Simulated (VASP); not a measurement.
Wanted: the native input for a VASP 6.6.1 run.

```
Task                   : single point
Functional             : LDA
Potentials or basis    : VASP PAW LDA potentials, release 64 (Ta_pv)
Cutoff                 : 520 eV
k mesh                 : 22 × 22 × 22
Occupations            : gaussian, width 0.15 eV
Spin                   : no spin polarisation
Dipole correction      : no
Further INCAR settings : ALGO = Fast; EDIFF = 1e-06; NBANDS = 12
```

The structure of Ta lies in POSCAR:

```
Ta
1.0
   -1.0607450041      1.7064158762      1.7064158762
    1.7064158762     -1.0607450041      1.7064158762
    1.7064158762      1.7064158762     -1.0607450041
Ta
1
Direct
    0.0000000000      0.0000000000      0.0000000000
```

This cell differs from its parent crystal: ratio of the length along [111] to the lengths across it x 1.7, volume and fractional coordinates fixed.

The input as run:

INCAR

```
SYSTEM = Ta
ALGO = Fast
EDIFF = 1E-6
ENCUT = 520
GGA = CA
ISIF = 2
ISMEAR = 0
LASPH = .True.
LCHARG = .False.
LREAL = .False.
LWAVE = .False.
NBANDS = 12
NELM = 80
PREC = Accurate
SIGMA = 0.15
```

KPOINTS

```
k-points
0
Gamma
  22 22 22
  0 0 0
```

Potentials or basis: VASP PAW LDA potentials, release 64 (Ta_pv).

Run with:

```sh
$ cat potpaw_LDA.64/Ta_pv/POTCAR > POTCAR
$ mpirun -np 1 vasp_std > vasp.out
```

It gave:

The pressure is 10.3 GPa and the band gap on the k mesh is zero (an odd number of electrons rules out a gap without spin polarisation).

Caveat: the cell stands under pressure; spin-orbit coupling is left out, which moves the levels of the heavy elements.

It took 53 s on 1 thread of Intel(R) Xeon(R) 6975P-C (Granite Rapids) (shared host), peak memory 0.3 GiB.
